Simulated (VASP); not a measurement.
# TmF4 (Im-3m) in VASP: elastic constants with PBE

Aim: the elastic constants of TmF4 with PBE.

Everything below comes from runs of VASP 6.6.1. Logs are shortened: lines on timing, memory, paths and dates and some standing lists are left out, and cuts for length are marked.

## (1) The cell of the first run

Symmetry: Im-3m, No. 229, cubic system. Conventional cell: a = 5.169 Å, b = 5.169 Å, c = 5.169 Å, α = 90.00°, β = 90.00°, γ = 90.00°. Within 3.0 Å of Tm (site symmetry m-3m) lie 8 F at 2.24 Å. Within 3.0 Å of F (site symmetry -3m) lie 2 Tm at 2.24 Å and 6 F at 2.58 Å.

## (2) Elastic constants, PBE

File INCAR:

```
PREC = Accurate ; ENCUT = 600
EDIFF = 1E-8 ; ISMEAR = -1
SIGMA = 0.15 ; LREAL = F
LASPH = T ; NELM = 200
ALGO = Normal ; ISIF = 3
LWAVE = F ; LCHARG = F
GGA = PE ; IBRION = 6
NFREE = 2 ; POTIM = 0.015
NSW = 1 ; GGA_COMPAT = F
LMAXMIX = 6 ; KPAR = 4
```

File KPOINTS:

```
regular mesh
0
Gamma
  10 10 10
```

File POSCAR:

```
TmF4
1.0
   -2.5845939698      2.5845939698      2.5845939698
    2.5845939698     -2.5845939698      2.5845939698
    2.5845939698      2.5845939698     -2.5845939698
Tm F
1 4
Direct
    0.0000000000      0.0000000000      0.0000000000
    0.0000000000      0.0000000000      0.5000000000
    0.0000000000      0.5000000000      0.0000000000
    0.5000000000      0.0000000000      0.0000000000
    0.5000000000      0.5000000000      0.5000000000
```

Potentials or basis: VASP PAW PBE potentials, release 64 (Tm_3, F), 4f in core.

Command:

```
> cat potpaw_PBE.64/Tm_3/POTCAR potpaw_PBE.64/F/POTCAR > POTCAR
> mpirun -np 4 vasp_std > vasp.out
```

OUTCAR:

```text
PREC = Accurate
   ENCUT = 600
   EDIFF = 1E-8
   ISMEAR = -1
   LREAL = F
   LASPH = T
   NELM = 200
   ISIF = 3
   GGA = PE
   IBRION = 6
   NFREE = 2
   POTIM = 0.015
   NSW = 1

 ion  position               nearest neighbor table
   1  0.000  0.000  0.000-   2 2.24   3 2.24   4 2.24   5 2.24   2 2.24   3 2.24   4 2.24   5 2.24

   2  0.000  0.000  0.500-   1 2.24   1 2.24
   3  0.000  0.500  0.000-   1 2.24   1 2.24
   4  0.500  0.000  0.000-   1 2.24   1 2.24
   5  0.500  0.500  0.500-   1 2.24   1 2.24

  LATTYP: Found a body centered cubic cell.
 ALAT       =     5.1691879396

  Lattice vectors:

 A1 = (  -2.5845939698,   2.5845939698,   2.5845939698)
 A2 = (   2.5845939698,  -2.5845939698,   2.5845939698)
 A3 = (   2.5845939698,   2.5845939698,  -2.5845939698)

Analysis of symmetry for initial positions (statically):
=====================================================================
 Subroutine PRICEL returns:
 Original cell was already a primitive cell.

 Routine SETGRP: Setting up the symmetry group for a
 body centered cubic supercell.

 Subroutine GETGRP returns: Found 48 space group operations
 (whereof 48 operations were pure point group operations)
 out of a pool of 48 trial point group operations.

The static configuration has the point symmetry O_h .

Analysis of symmetry for dynamics (positions and initial velocities):
=====================================================================
 Subroutine PRICEL returns:
 Original cell was already a primitive cell.

 Routine SETGRP: Setting up the symmetry group for a
 body centered cubic supercell.

 Subroutine GETGRP returns: Found 48 space group operations
 (whereof 48 operations were pure point group operations)
 out of a pool of 48 trial point group operations.

The dynamic configuration has the point symmetry O_h .
[... 968 lines left out ...]

------------------------ aborting loop because EDIFF is reached ----------------------------------------

  FORCE on cell =-STRESS in cart. coord.  units (eV):
  Direction    XX          YY          ZZ          XY          YZ          ZX
  --------------------------------------------------------------------------------------
  -------------------------------------------------------------------------------------
  Total        0.1730072      0.1727244      0.1727244      0.0006812     -0.0016773     -0.0006811
  in kB        4.0136334      4.0070725      4.0070725      0.0158026     -0.0389124     -0.0158018
  external PRESSURE =       4.0092594 kB  Pullay stress =       0.0000000 kB
[... 20 lines left out ...]
  FREE ENERGIE OF THE ION-ELECTRON SYSTEM (eV)
  ---------------------------------------------------
  free  energy   TOTEN  =       -27.7642296963 eV

  energy  without entropy=      -27.4470479324  energy(sigma->0) =      -27.60563881

 INTERNAL STRAIN TENSORS FROM STRAINED CELLS
 ============================================

 INTERNAL STRAIN TENSOR FOR ION    1 for displacements in x,y,z  (eV/Angst):
          X           Y           Z          XY          YZ          ZX
  --------------------------------------------------------------------------------
  x     0.00000     0.00000    -0.00000    -0.00000     0.00000    -0.00000
  y     0.00000     0.00000     0.00000    -0.00000    -0.00000    -0.00000
  z    -0.00000    -0.00000    -0.00000    -0.00000     0.00000     0.00000

 INTERNAL STRAIN TENSORS FROM DISPLACED ATOMS
 ============================================

 INTERNAL STRAIN TENSOR FOR ION    1 for displacements in x,y,z  (eV/Angst):
          X           Y           Z          XY          YZ          ZX
  --------------------------------------------------------------------------------
  x     0.00000     0.00000     0.00000     0.00000     0.00000     0.00000
  y     0.00000     0.00000     0.00000     0.00000     0.00000     0.00000
  z     0.00000     0.00000     0.00000     0.00000     0.00000     0.00000

 INTERNAL STRAIN TENSOR FOR ION    5 for displacements in x,y,z  (eV/Angst):
          X           Y           Z          XY          YZ          ZX
  --------------------------------------------------------------------------------
  x     0.00000     0.00000     0.00000     0.00000     0.00000     0.00000
  y     0.00000     0.00000     0.00000     0.00000     0.00000     0.00000
  z     0.00000     0.00000     0.00000     0.00000     0.00000     0.00000

 Eigenvectors and eigenvalues of the dynamical matrix
 ----------------------------------------------------

   1 f  =   11.127481 THz    69.916023 2PiTHz  371.172800 cm-1    46.019541 meV
             X         Y         Z           dx          dy          dz
      0.000000  0.000000  0.000000     0.127630   -0.055447   -0.160708
      1.292297  1.292297 -1.292297    -0.257033   -0.401825    0.230872
      1.292297 -1.292297  1.292297     0.066557   -0.009469   -0.161484
     -1.292297  1.292297  1.292297    -0.427487    0.484575    0.401327
      1.292297  1.292297  1.292297     0.237011    0.092219    0.008970
[... 105 lines left out ...]
  15 f/i=    0.483491 THz     3.037863 2PiTHz   16.127520 cm-1     1.999557 meV
             X         Y         Z           dx          dy          dz
      0.000000  0.000000  0.000000     0.000000    0.000000   -0.000000
      1.292297  1.292297 -1.292297     0.339920   -0.365768   -0.025848
      1.292297 -1.292297  1.292297     0.339920    0.365768    0.025848
     -1.292297  1.292297  1.292297    -0.339920   -0.365768    0.025848
      1.292297  1.292297  1.292297    -0.339920    0.365768   -0.025848

--------------------------------------------------------------------------------------------------------

 ELASTIC MODULI CONTR FROM IONIC RELAXATION (kBar)
 Direction    XX          YY          ZZ          XY          YZ          ZX
 --------------------------------------------------------------------------------
 XX           0.0000      0.0000      0.0000      0.0000      0.0000      0.0000
 YY           0.0000      0.0000      0.0000      0.0000      0.0000      0.0000
 ZZ           0.0000      0.0000      0.0000      0.0000      0.0000      0.0000
 XY           0.0000      0.0000      0.0000      0.0000      0.0000      0.0000
 YZ           0.0000      0.0000      0.0000      0.0000      0.0000      0.0000
 ZX           0.0000      0.0000      0.0000      0.0000      0.0000      0.0000
 --------------------------------------------------------------------------------

 TOTAL ELASTIC MODULI (kBar)
 Direction    XX          YY          ZZ          XY          YZ          ZX
 --------------------------------------------------------------------------------
 XX        1192.1916    851.1055    851.1055     -0.0000      0.0000     -0.0000
 YY         851.1055   1192.1916    851.1055     -0.0000     -0.0000     -0.0000
 ZZ         851.1055    851.1055   1192.1916      0.0000     -0.0000      0.0000
 XY          -0.0000     -0.0000      0.0000    435.7436      0.0000      0.0000
 YZ           0.0000     -0.0000     -0.0000      0.0000    435.7436      0.0000
 ZX          -0.0000     -0.0000      0.0000      0.0000      0.0000    435.7436
 --------------------------------------------------------------------------------
```

OSZICAR:

```text
N       E                     dE             d eps       ncg     rms          rms(c)
DAV:   1     0.520876353563E+03    0.52088E+03   -0.19892E+04  2148   0.185E+03
DAV:   2     0.365709497205E+02   -0.48431E+03   -0.47615E+03  3050   0.556E+02
DAV:   3    -0.271342237929E+02   -0.63705E+02   -0.62480E+02  2956   0.178E+02
[... 232 lines left out ...]
DAV:   7    -0.277642296928E+02    0.28433E-06   -0.32854E-06 15410   0.177E-02    0.330E-03
DAV:   8    -0.277642297929E+02   -0.10012E-06   -0.13126E-06 16724   0.990E-03    0.372E-03
DAV:   9    -0.277642296794E+02    0.11350E-06   -0.61659E-07 16636   0.656E-03    0.515E-04
DAV:  10    -0.277642296944E+02   -0.15003E-07   -0.47915E-08 14288   0.203E-03    0.318E-04
DAV:  11    -0.277642296963E+02   -0.18595E-08   -0.25585E-09  9576   0.590E-04
  17 F= -.27764230E+02 E0= -.27605639E+02  d E =-.317182E+00
```

It took 22 min on 4 MPI ranks of Intel Xeon Platinum 8488C (Sapphire Rapids), shared host; peak memory 0.82 GiB.

Results:

```yaml
Elastic_constants_C11_C12_C44: 119, 85, 44 GPa
Voigt_bulk_modulus: 96 GPa
Highest_phonon_frequency_at_Γ_LO-TO_splitting_left_out: 371 cm⁻¹
```

Phonon frequencies in cm⁻¹ (negative: imaginary):
```csv
q point,frequencies
"(0.000, 0.000, 0.000)",-16 -16 0 0 0 152 152 152 262 262 262 280 371 371 371
```

Elastic tensor in Voigt notation (GPa, in the Cartesian axes of the cell as first typed):
```
119  85  85   0   0   0
 85 119  85   0   0   0
 85  85 119   0   0   0
  0   0   0  44   0   0
  0   0   0   0  44   0
  0   0   0   0   0  44
```

Clamped-ion elastic tensor (GPa):
```
119  85  85   0   0   0
 85 119  85   0   0   0
 85  85 119   0   0   0
  0   0   0  44   0   0
  0   0   0   0  44   0
  0   0   0   0   0  44
```

Caveat: some modes are imaginary; spin-orbit coupling is left out, which moves the levels of the heavy elements; the 4f electrons are frozen in the core, so they carry no moment and show no levels; the run has no spin polarisation. Spin polarisation is off, so any magnetic state and its effect on volume and gap are missing.
